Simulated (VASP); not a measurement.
Here is a VASP 6.6.1 calculation.

INCAR

```
  ALGO = Normal
  EDIFF = 1E-6
  ENCUT = 520
  GGA = PE
  GGA_COMPAT = F
  ISIF = 2
  ISMEAR = -1
  IVDW = 12
  LASPH = T
  LCHARG = F
  LREAL = F
  LWAVE = F
  NBANDS = 78
  NELM = 120
  PREC = Accurate
  SIGMA = 0.05
```

Contents of KPOINTS:

```
k-points
0
Gamma
  1 1 1
```

Contents of POSCAR:

```
CO
1.0
    9.6720280000      0.0000000000      0.0000000000
    0.0000000000      9.6720280000      0.0000000000
    0.0000000000      0.0000000000      9.6720280000
O C
12 12
Direct
    0.5749673181      0.8251113417      0.4362580423
    0.2355142065      0.8405269298      0.4408796170
    0.5723308493      0.6754943224      0.0646710287
    0.9579893689      0.1773051112      0.1548175832
    0.4167585123     -0.0463915117      0.1739966013
    0.3328567701      0.5397833836      0.7273552144
    0.0031017280      0.8410335454      0.8272101776
    0.8525926517      0.2812233381      0.3822672970
    0.4143701817      0.1220736747      0.5781104025
   -0.0438894511      0.3110206050      0.8566559154
   -0.0094085749      0.6737056592      0.1254338801
    0.3709873462      0.3427822996      0.0636371193
    0.6313670721      0.9125800711      0.4835387160
    0.1217428237      0.8742220349      0.4053131360
    0.6326284415      0.6068944383      0.1371894291
    0.9788536592      0.0921523387      0.0797971222
    0.3904041634     -0.0328576385      0.0564204322
    0.2510228465      0.5363404655      0.6340242191
    0.1148673267      0.8646893909      0.8093442244
    0.8693316438      0.1868997898      0.4479929132
    0.3123646871      0.1754440744      0.6045991596
   -0.0432691055      0.4006812222      0.9389034027
   -0.0241211047      0.7289267566      0.2273463228
    0.2884193470      0.4278833767      0.0307484635
```

Potentials or basis: VASP PAW PBE potentials, release 64 (O, C).

Run with:

```bash
$ cat potpaw_PBE.64/O/POTCAR potpaw_PBE.64/C/POTCAR > POTCAR
$ mpirun -np 1 vasp_gam > vasp.out
```

Q: What does it give for the pressure?

A: -0.3 GPa.

Q: Predict the largest force.

A: 5.334 eV/Å.

Q: Estimate the dispersion energy per atom.

A: -0.035 eV.

Forces in eV/Å, atoms in the order of the input:
```
O   -2.420 -3.804 -2.041
O   -4.470  1.145 -1.436
O   -0.952  1.077 -1.163
O   -0.465  2.335  1.940
O   -0.664  0.354 -2.897
O   -3.494 -0.145 -4.027
O   -2.945 -0.645  0.455
O   -0.491  2.038 -1.091
O   -0.016  0.020  0.007
O    0.028  2.516  2.148
O    0.335 -0.644 -1.403
O   -2.997  3.077 -1.199
C    2.475  3.726  2.023
C    4.704 -0.803  1.734
C    0.968 -1.101  1.166
C    0.647 -2.647 -2.082
C    0.642 -0.292  2.879
C    3.497  0.162  3.999
C    2.935  0.624 -0.504
C    0.379 -1.903  1.469
C   -0.048  0.015  0.027
C   -0.072 -2.374 -2.370
C   -0.572  0.365  1.133
C    2.998 -3.095  1.233
```

Caveat: the k points lie up to 0.65 Å⁻¹ apart.

Cost: the PBE+D3(BJ) single point behind this (24 atoms in its input) took 97 s on one MPI rank of Intel Xeon 8481C. The host was shared with other jobs.
